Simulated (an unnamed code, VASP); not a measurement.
**Au: VASP beside the unnamed code**

```xyz
2
Lattice="-1.9427 1.9427 2.7469 1.9427 -1.9427 2.7469 1.9427 1.9427 -2.7469" Properties=species:S:1:pos:R:3 pbc="T T T"
Au    0.0000    0.0000    1.3734
Au    0.0000    0.0000    4.1203
```

Alike in both runs: functional PBE; k mesh 4 × 4 × 4; occupations gaussian, width 0.1 eV; no spin polarisation.

The unnamed code relaxed the structure, and its values are those at the end. VASP's run is a single point on that final structure, the one shown.

|  | VASP | unnamed code |
| --- | --- | --- |
| version | VASP 6.6.1 | unnamed code |
| potentials or method | VASP PAW PBE potentials, release 64 (Au), cutoff 520 eV | scalar-relativistic, plane waves, PAW |
| valence electrons in the cell | 22 | 38 |

|  | VASP | unnamed code | unnamed code less VASP |
| --- | --- | --- | --- |
| gap on the k mesh at the Fermi level (eV) | none | none | - |
| pressure (GPa) | -0.2 | 0.0 | +0.20 |

A gap of «none» marks a metal or a gap that the smearing closes. VASP's potentials hold 22 valence electrons a cell and the unnamed code's 38, so a difference there can come from the potentials and not from the codes.

The k mesh is coarse, so the values compare programs but aren't converged. Neither program's run includes spin-orbit coupling.

Time and hardware:

|  | VASP | unnamed code |
| --- | --- | --- |
| wall time | not given | 17 s |
| run on | 1 core | 2 threads |
| processor | Intel Xeon 8259CL | Arm Neoverse V2 |
| launch command | `mpirun -np 1 vasp_std > vasp.out` | `dft run input.yaml --threads 2 --pin off --max-ram 5120MiB --backend cpu --events-out ev --progress --plain --runs-dir out` |

Each run was timed once on a shared host, so it is rough. The unnamed code's time covers its whole relaxation, of 17 steps. The unnamed code was a development build.
